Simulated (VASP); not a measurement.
A run of VASP 6.6.1 is set up as follows.

Contents of POSCAR:

```
Fe
1.0
    2.3342634294      0.0000000000      0.0000000000
    0.0000000000      2.3342634294      0.0000000000
    0.0000000000      0.0000000000      2.3342634294
Fe
1
Direct
    0.0000000000      0.0000000000      0.0000000000
```

File INCAR.step1:

```
SYSTEM = Fe
ALGO = Normal
EDIFF = 1E-4
ENCUT = 600
GGA = PE
ISMEAR = -1
LASPH = .TRUE.
LCHARG = .FALSE.
LREAL = .FALSE.
LWAVE = .TRUE.
NELM = 60
PREC = Accurate
SIGMA = 0.1
```

The input INCAR.step2:

```
SYSTEM = Fe
ALGO = Normal
EDIFF = 1E-6
EDIFFG = -0.01
ENCUT = 600
IBRION = 2
ISIF = 3
ISMEAR = -1
ISTART = 1
LASPH = .TRUE.
LCHARG = .FALSE.
LMIXTAU = .TRUE.
LREAL = .FALSE.
LWAVE = .FALSE.
METAGGA = R2SCAN
NELM = 60
NSW = 80
PREC = Accurate
SIGMA = 0.1
```

The input KPOINTS:

```
k-points
0
G
  13 13 13
  0 0 0
```

Potentials or basis: VASP PAW PBE potentials, release 64 (Fe).

The run is started by

```bash
$ cat potpaw_PBE.64/Fe/POTCAR > POTCAR
$ cp INCAR.step1 INCAR
$ mpirun -np 1 vasp_std > vasp.out
$ cp INCAR.step2 INCAR
$ mpirun -np 1 vasp_std > vasp.out
```

(1) Estimate the band gap on the k mesh.

(2) Estimate the space group after relaxing (to 0.05 Å).

(3) Predict the relaxed volume.

(4) Predict the relaxed cell.

Answers

(1) zero (band 4 reaches 8.16 eV, above the bottom of band 5 at 5.48 eV).

(2) Pm-3m (No. 221).

(3) 11.25 Å³/atom.

(4) a = 2.241 Å, b = 2.241 Å, c = 2.241 Å, α = 90.00°, β = 90.00°, γ = 90.00°.

Caveat: the PAW data sets were made with another functional, which shifts forces and pressure a little; the run has no spin polarisation.

Cost: the r2SCAN cell relaxation behind this needed 52 s (wall time) on one MPI rank of Intel Xeon 6975P-C (Granite Rapids). The host was shared with other jobs, which can slow a run.
